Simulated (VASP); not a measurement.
Write the native input for VASP 6.6.1 that does the following.

```yaml
Task: single point
Functional: PBE
Potentials_or_basis: VASP PAW PBE potentials, release 64 (C_h, H_h)
Cutoff: 1000 eV
k_mesh: 1 × 1 × 1
Occupations: gaussian, width 0.01 eV
Spin: no spin polarisation
Dipole_correction: no
Further_INCAR_settings: ALGO = Normal; EDIFF = 1e-06; NBANDS = 13; NELMDL = -8
```

The structure of C2H2 lies in POSCAR:

```
HC
1.0
   12.0000000000      0.0000000000      0.0000000000
    0.0000000000     12.5000000000      0.0000000000
    0.0000000000      0.0000000000     13.0000000000
C H
2 2
Direct
    0.5000000000      0.5000000000      0.5463979933
    0.5000000000      0.5000000000      0.4536020067
    0.5000000000      0.5000000000      0.3712640089
    0.5000000000      0.5000000000      0.6287359911
```

One way to write it, as run:

INCAR

```
SYSTEM = HC
  PREC = Accurate
  ENCUT = 1000
  EDIFF = 1E-6
  ISMEAR = 0
  SIGMA = 0.01
  LREAL = .False.
  LASPH = .True.
  NELM = 120
  ALGO = Normal
  ISIF = 2
  LWAVE = .False.
  LCHARG = .False.
  GGA = PE
  NBANDS = 13
  GGA_COMPAT = .False.
  NELMDL = -8
```

KPOINTS

```
Automatic mesh
0
Gamma
  1 1 1
  0 0 0
```

Potentials or basis: VASP PAW PBE potentials, release 64 (C_h, H_h).

Command:

```sh
$ cat potpaw_PBE.64/C_h/POTCAR potpaw_PBE.64/H_h/POTCAR > POTCAR
$ mpirun -np 1 vasp_gam > vasp.out
```

It gave:

The largest force is 0.015 eV/Å. The gap between the frontier levels is 6.75 eV.

Wall time 8.2 min on 1 thread of Intel(R) Xeon(R) Platinum 8259CL CPU @ 2.50GHz (Skylake/Cascade Lake), with other jobs on the host, peak memory 3.2 GiB.
